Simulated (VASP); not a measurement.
# Dy3C in VASP: a series of runs

Dy3C is run at these levels: PBE; tasks: single point, relaxation of cell and atoms.

Program: VASP 6.6.1. These are calculated values, not measurements. Logs are shortened: lines on timing, memory, paths and dates and some standing lists are left out, and cuts for length are marked.

### 1 The cell of the first run

The structure is trigonal, space group R-3m (No. 166). Conventional cell: a = 6.922 Å, b = 6.922 Å, c = 8.573 Å, α = 90.00°, β = 90.00°, γ = 120.00°. Dy (site symmetry 2/m) has 2 C at 2.46 Å within 3.2 Å. Within 3.2 Å of C (site symmetry -3m) lie 6 Dy at 2.46 Å.

The cell was built from a structure type or drawn by symmetry, and may not be a known phase.

### 2 Single point, PBE

The input, INCAR:

```
PREC = Accurate ; ENCUT = 600
EDIFF = 1E-6 ; ISMEAR = 0
SIGMA = 0.2 ; LREAL = False
LASPH = True ; NELM = 200
ALGO = Normal ; ISIF = 2
LWAVE = False ; LCHARG = False
GGA = PE ; NBANDS = 24
GGA_COMPAT = False ; LMAXMIX = 6
```

The input, KPOINTS:

```
regular mesh
0
Gamma
  4 4 4
```

The input, POSCAR:

```
Dy3C
1.0
    3.4608421583      1.9981181534      2.8577068201
   -3.4608421583      1.9981181534      2.8577068201
    0.0000000000     -3.9962363018      2.8577068237
Dy C
3 1
Direct
    0.5000000000      0.5000000000      0.0000000000
    0.0000000000      0.5000000000      0.5000000000
    0.5000000000      0.0000000000      0.5000000000
    0.5000000000      0.5000000000      0.5000000000
```

Potentials or basis: VASP PAW PBE potentials, release 64 (Dy_3, C), 4f in core.

Launch:

```
cat potpaw_PBE.64/Dy_3/POTCAR potpaw_PBE.64/C/POTCAR > POTCAR
mpirun -np 1 vasp_std > vasp.out
```

OUTCAR:

```text
PREC = Accurate
   ENCUT = 600
   EDIFF = 1E-6
   ISMEAR = 0
   LREAL = False
   LASPH = True
   NELM = 200
   ISIF = 2
   GGA = PE

 ion  position               nearest neighbor table
   1  0.500  0.500  0.000-   4 2.46   4 2.46   3 3.46   2 3.46   3 3.46   2 3.46   2 3.49   3 3.49
                             3 3.49   2 3.49
   2  0.000  0.500  0.500-   4 2.46   4 2.46   3 3.46   3 3.46   1 3.46   1 3.46   3 3.49   3 3.49
                             1 3.49   1 3.49
   3  0.500  0.000  0.500-   4 2.46   4 2.46   2 3.46   2 3.46   1 3.46   1 3.46   2 3.49   2 3.49
                             1 3.49   1 3.49
   4  0.500  0.500  0.500-   2 2.46   3 2.46   3 2.46   2 2.46   1 2.46   1 2.46

  LATTYP: Found a trigonal (rhomboedric) cell.
 ALAT       =     4.9128803028
 COS(alpha) =     0.0075212556

  Lattice vectors:

 A1 = (   3.4608421583,   1.9981181534,   2.8577068201)
 A2 = (  -3.4608421583,   1.9981181534,   2.8577068201)
 A3 = (   0.0000000000,  -3.9962363018,   2.8577068237)

Analysis of symmetry for initial positions (statically):
=====================================================================
 Subroutine PRICEL returns:
 Original cell was already a primitive cell.

 Routine SETGRP: Setting up the symmetry group for a
 trigonal (rhombohedral) supercell.

 Subroutine GETGRP returns: Found 12 space group operations
 (whereof 12 operations were pure point group operations)
 out of a pool of 12 trial point group operations.

The static configuration has the point symmetry D_3d.

Analysis of symmetry for dynamics (positions and initial velocities):
=====================================================================
 Subroutine PRICEL returns:
 Original cell was already a primitive cell.

 Routine SETGRP: Setting up the symmetry group for a
 trigonal (rhombohedral) supercell.

 Subroutine GETGRP returns: Found 12 space group operations
 (whereof 12 operations were pure point group operations)
 out of a pool of 12 trial point group operations.

The dynamic configuration has the point symmetry D_3d.

 Subroutine INISYM returns: Found 12 space group operations
 (whereof 12 operations are pure point group operations),
 and found     1 'primitive' translations

----------------------------------------------------------------------------------------

                                     Primitive cell

  volume of cell :     118.5692

  direct lattice vectors                    reciprocal lattice vectors
     3.460842158  1.998118153  2.857706820     0.144473506  0.083411818  0.116643643
    -3.460842158  1.998118153  2.857706820    -0.144473506  0.083411818  0.116643643
     0.000000000 -3.996236302  2.857706824     0.000000000 -0.166823635  0.116643643

  length of vectors
     4.912880303  4.912880303  4.912880303     0.203558013  0.203558013  0.203558013

  position of ions in fractional coordinates (direct lattice)
     0.500000000  0.500000000  1.000000000
     1.000000000  0.500000000  0.500000000
     0.500000000  1.000000000  0.500000000
     0.500000000  0.500000000  0.500000000

  ion indices of the primitive-cell ions
   primitive index   ion index
                 1           1
                 2           2
                 3           3
                 4           4

----------------------------------------------------------------------------------------

 KPOINTS: regular mesh

Automatic generation of k-mesh.
 Grid dimensions read from file:
 generate k-points for:    4    4    4

 Generating k-lattice:

  Cartesian coordinates                     Fractional coordinates (reciprocal lattice)
     0.036118376  0.020852954  0.029160911     0.250000000 -0.000000000  0.000000000
    -0.036118376  0.020852954  0.029160911    -0.000000000  0.250000000  0.000000000
     0.000000000 -0.041705909  0.029160911    -0.000000000 -0.000000000  0.250000000

  Length of vectors
     0.050889503  0.050889503  0.050889503

  Shift w.r.t. Gamma in fractional coordinates (k-lattice)
     0.000000000  0.000000000  0.000000000

 Subroutine IBZKPT returns following result:
 ===========================================

 Found     13 irreducible k-points:

 Following reciprocal coordinates:
            Coordinates               Weight
  0.000000  0.000000  0.000000      1.000000
  0.250000  0.000000  0.000000      6.000000
  0.500000  0.000000  0.000000      3.000000
  0.250000  0.250000  0.000000      6.000000
  0.500000  0.250000  0.000000     12.000000
 -0.250000  0.250000  0.000000      6.000000
  0.500000  0.500000  0.000000      3.000000
  0.250000  0.250000  0.250000      2.000000
  0.500000  0.250000  0.250000      6.000000
 -0.250000  0.250000  0.250000      6.000000
  0.500000  0.500000  0.250000      6.000000
 -0.250000  0.500000  0.250000      6.000000
  0.500000  0.500000  0.500000      1.000000
   k-points           NKPTS =     13   k-points in BZ     NKDIM =     13   number of bands    NBANDS=     24
   number of dos      NEDOS =    301   number of ions     NIONS =      4
   total plane-waves  NPLWV =  64000
   dimension x,y,z NGX =    40 NGY =   40 NGZ =   40
   dimension x,y,z NGXF=    80 NGYF=   80 NGZF=   80
   ions per type =               3   1
   NGX,Y,Z   is equivalent  to a cutoff of  13.54, 13.54, 13.54 a.u.
   NGXF,Y,Z  is equivalent  to a cutoff of  27.07, 27.07, 27.07 a.u.
 SYSTEM =  unknown system
   PREC   = accura    normal or accurate (medium, high low for compatibility)
   ISTART =      0    job   : 0-new  1-cont  2-samecut
   ICHARG =      2    charge: 1-file 2-atom 10-const
   ISPIN  =      1    spin polarized calculation?
   LNONCOLLINEAR =      F non collinear calculations
   LSORBIT =      F    spin-orbit coupling
   LASPH  =      T    aspherical Exc in radial PAW
   ENCUT  =  600.0 eV  44.10 Ry    6.64 a.u.   9.81  9.81  9.81*2*pi/ulx,y,z
   NELM   =    200;   NELMIN=  2; NELMDL= -5     # of ELM steps
   EDIFF  = 0.1E-05   stopping-criterion for ELM
   LREAL  =      F    real-space projection
   EDIFFG = 0.1E-04   stopping-criterion for IOM
   NSW    =      0    number of steps for IOM
   IBRION =     -1    ionic relax: 0-MD 1-quasi-New 2-CG
   NFREE  =      0    steps in history (QN), initial steepest desc. (CG)
   ISIF   =      2    stress and relaxation
   ISYM   =      2    0-nonsym 1-usesym 2-fastsym
   POTIM  = 0.5000    time-step for ionic-motion
   TEBEG  =    0.0;   TEEND  =   0.0 temperature during run
   PSTRESS=    0.0 pullay stress
   NELECT =      31.0000    total number of electrons
   NUPDOWN=      -1.0000    fix difference up-down
   EMIN   =  10.00;   EMAX   =-10.00  energy-range for DOS
   EFERMI =   0.00;   METHOD = LEGACY
   ISMEAR =     0;   SIGMA  =   0.20  broadening in eV -4-tet -1-fermi 0-gaus
   EFERMI_NEDOS =   21; number of points for ismear=-14 and -15
   IALGO  =     38    algorithm
   IMIX   =      4    mixing-type and parameters
     AMIX     =   0.40;   BMIX     =  1.00
     AMIX_MAG =   1.60;   BMIX_MAG =  1.00
  volume/ion in A,a.u.               =      29.64       200.04
  Fermi-wavevector in a.u.,A,eV,Ry     =   1.046819  1.978200 14.909662  1.095829
  Thomas-Fermi vector in A             =   2.181673
   LORBIT       =      0    0 simple, 1 ext, 2 COOP (PROOUT), +10 PAW based schemes
   GGA     = PE    functional components
   LHFCALC =     F    Hartree Fock is set to
   AEXX    =    0.0000 exact exchange contribution
   IVDW    =     0    specifies the selected vdW correction
   LEPSILON=     F    determine dielectric tensor
   LRPA    =     F    only Hartree local field effects (RPA)
 non-spin polarized calculation
 Gauss-broadening in eV      SIGMA  =   0.20
  energy-cutoff  :      600.00
  volume of cell :      118.57
 maximum number of plane-waves:      3972
   NGX = 19   NGY = 19   NGZ = 19

 number of electron      31.0000003 magnetization

 Free energy of the ion-electron system (eV)
  ---------------------------------------------------
  ext. energy  EPLUGINS =         0.00000000
  ---------------------------------------------------
  free energy    TOTEN  =       -21.82281809 eV

  energy without entropy =      -21.72036699  energy(sigma->0) =      -21.77159254

 E-fermi :   2.4364     XC(G=0):  -9.1658

 val. band max:        2.4342472464   @ k =  -0.2500   0.2500   0.2500
 cond. band min:       2.4559584213   @ k =  -0.2500   0.2500   0.2500
 fundamental gap:      0.0217111749
 Fermi energy:         2.4364151303

 k-point     1 :       0.0000    0.0000    0.0000
  band No.  band energies     occupation
      1     -21.2976      2.00000
      2     -21.2821      2.00000
      3     -21.2821      2.00000
      4     -21.0151      2.00000
      5     -21.0151      2.00000
      6     -21.0072      2.00000
[... 16 lines left out ...]
     23       7.0336      0.00000
     24       7.0480      0.00000

 k-point     2 :       0.2500    0.0000    0.0000
  band No.  band energies     occupation
      1     -21.2506      2.00000
      2     -21.2375      2.00000
      3     -21.2250      2.00000
      4     -21.0289      2.00000
      5     -21.0282      2.00000
      6     -21.0168      2.00000
[... 16 lines left out ...]
     23       5.5851      0.00000
     24       6.9502      0.00000

 k-point     3 :       0.5000    0.0000    0.0000
  band No.  band energies     occupation
      1     -21.1916      2.00000
      2     -21.1714      2.00000
      3     -21.1220      2.00000
      4     -21.0652      2.00000
      5     -21.0568      2.00000
      6     -21.0227      2.00000
[... 16 lines left out ...]
     23       5.7943      0.00000
     24       5.8722      0.00000

 k-point     4 :       0.2500    0.2500    0.0000
  band No.  band energies     occupation
      1     -21.2830      2.00000
      2     -21.2000      2.00000
      3     -21.1433      2.00000
      4     -21.0998      2.00000
      5     -21.0351      2.00000
      6     -20.9447      2.00000
[... 16 lines left out ...]
     23       6.1466      0.00000
     24       6.2138      0.00000

 k-point     5 :       0.5000    0.2500    0.0000
  band No.  band energies     occupation
      1     -21.2349      2.00000
      2     -21.1907      2.00000
      3     -21.1317      2.00000
      4     -21.0719      2.00000
      5     -21.0606      2.00000
      6     -21.0041      2.00000
[... 16 lines left out ...]
     23       6.0072      0.00000
     24       6.2057      0.00000

 k-point     6 :      -0.2500    0.2500    0.0000
  band No.  band energies     occupation
      1     -21.2708      2.00000
      2     -21.1990      2.00000
      3     -21.1379      2.00000
      4     -21.1025      2.00000
      5     -21.0373      2.00000
      6     -20.9503      2.00000
[... 16 lines left out ...]
     23       6.1202      0.00000
     24       6.1962      0.00000

 k-point     7 :       0.5000    0.5000    0.0000
  band No.  band energies     occupation
      1     -21.2988      2.00000
      2     -21.1982      2.00000
      3     -21.0760      2.00000
      4     -21.0678      2.00000
      5     -21.0619      2.00000
      6     -21.0585      2.00000
[... 16 lines left out ...]
     23       5.1928      0.00000
     24       5.9652      0.00000

 k-point     8 :       0.2500    0.2500    0.2500
  band No.  band energies     occupation
      1     -21.3394      2.00000
      2     -21.1947      2.00000
      3     -21.1947      2.00000
      4     -21.0552      2.00000
      5     -20.9938      2.00000
      6     -20.9938      2.00000
[... 16 lines left out ...]
     23       5.6667      0.00000
     24       6.1121      0.00000

 k-point     9 :       0.5000    0.2500    0.2500
  band No.  band energies     occupation
      1     -21.3200      2.00000
      2     -21.2421      2.00000
      3     -21.2193      2.00000
      4     -21.1453      2.00000
      5     -20.9831      2.00000
      6     -20.9111      2.00000
[... 16 lines left out ...]
     23       5.3023      0.00000
     24       6.2237      0.00000

 k-point    10 :      -0.2500    0.2500    0.2500
  band No.  band energies     occupation
      1     -21.3248      2.00000
      2     -21.1863      2.00000
      3     -21.1820      2.00000
      4     -21.0585      2.00000
      5     -21.0033      2.00000
      6     -21.0028      2.00000
[... 16 lines left out ...]
     23       5.6157      0.00000
     24       6.0378      0.00000

 k-point    11 :       0.5000    0.5000    0.2500
  band No.  band energies     occupation
      1     -21.3734      2.00000
      2     -21.2970      2.00000
      3     -21.2302      2.00000
      4     -21.2286      2.00000
      5     -20.9035      2.00000
      6     -20.8998      2.00000
[... 16 lines left out ...]
     23       4.4429      0.00000
     24       6.2082      0.00000

 k-point    12 :      -0.2500    0.5000    0.2500
  band No.  band energies     occupation
      1     -21.3078      2.00000
      2     -21.2438      2.00000
      3     -21.2166      2.00000
      4     -21.1432      2.00000
      5     -20.9904      2.00000
      6     -20.9161      2.00000
[... 16 lines left out ...]
     23       5.2355      0.00000
     24       6.1703      0.00000

 k-point    13 :       0.5000    0.5000    0.5000
  band No.  band energies     occupation
      1     -21.4833      2.00000
      2     -21.2972      2.00000
      3     -21.2972      2.00000
      4     -21.2957      2.00000
      5     -20.8374      2.00000
      6     -20.8312      2.00000
[... 16 lines left out ...]
     23       4.1095      0.00000
     24       6.5144      0.00000

------------------------ aborting loop because EDIFF is reached ----------------------------------------

  FORCE on cell =-STRESS in cart. coord.  units (eV):
  Direction    XX          YY          ZZ          XY          YZ          ZX
  --------------------------------------------------------------------------------------
  -------------------------------------------------------------------------------------
  Total        0.4776743      0.4776743      0.2622746      0.0000000     -0.0000000      0.0000000
  in kB        6.4546190      6.4546190      3.5440096      0.0000000     -0.0000000      0.0000000
  external PRESSURE =       5.4844159 kB  Pullay stress =       0.0000000 kB

 VOLUME and BASIS-vectors are now :
 -----------------------------------------------------------------------------
  energy-cutoff  :      600.00
  volume of cell :      118.57
      direct lattice vectors                 reciprocal lattice vectors
     3.460842158  1.998118153  2.857706820     0.144473506  0.083411818  0.116643643
    -3.460842158  1.998118153  2.857706820    -0.144473506  0.083411818  0.116643643
     0.000000000 -3.996236302  2.857706824     0.000000000 -0.166823635  0.116643643

 POSITION                                       TOTAL-FORCE (eV/Angst)
 -----------------------------------------------------------------------------------
      0.00000      1.99812      2.85771         0.000000     -0.000000      0.000000
     -1.73042     -0.99906      2.85771        -0.000000      0.000000      0.000000
      1.73042     -0.99906      2.85771        -0.000000      0.000000     -0.000000
      0.00000      0.00000      4.28656        -0.000000      0.000000     -0.000000
 -----------------------------------------------------------------------------------
    total drift:                                0.000000      0.000000     -0.000000

  FREE ENERGIE OF THE ION-ELECTRON SYSTEM (eV)
  ---------------------------------------------------
  free  energy   TOTEN  =       -21.8228180910 eV

  energy  without entropy=      -21.7203669882  energy(sigma->0) =      -21.77159254
```

It took 24 s on 1 thread of AMD EPYC 9R45 (Zen 5), shared host; peak memory 0.22 GiB.

Results:

* Free energy: -21.8228 eV
* Pressure: 0.5 GPa
* Band gap on the k mesh: zero (an odd number of electrons rules out a gap without spin polarisation)

Stress tensor (GPa, compression positive):
```
0.65 0.00 0.00
0.00 0.65 0.00
0.00 0.00 0.35
```

Levels at points of the mesh, in eV from the Fermi level:
| k point | band 13 | band 14 | band 15 | band 16 | band 17 | band 18 |
| --- | --- | --- | --- | --- | --- | --- |
| (0.00, 0.00, 0.00) | -0.80 | -0.55 | -0.55 | -0.53 | -0.52 | -0.47 |
| (0.50, 0.00, 0.00) | -1.31 | -1.31 | -1.28 | -0.13 | 0.42 | 0.47 |
| (0.50, 0.50, 0.00) | -1.90 | -0.50 | -0.31 | -0.26 | 0.60 | 1.43 |
| (0.50, 0.50, 0.50) | -4.04 | -1.31 | 1.12 | 1.23 | 1.23 | 1.50 |

Caveat: spin-orbit coupling is left out, which moves the levels of the heavy elements; the 4f electrons are frozen in the core, so they carry no moment and show no levels.

(Part 1 of 2 ends here.)
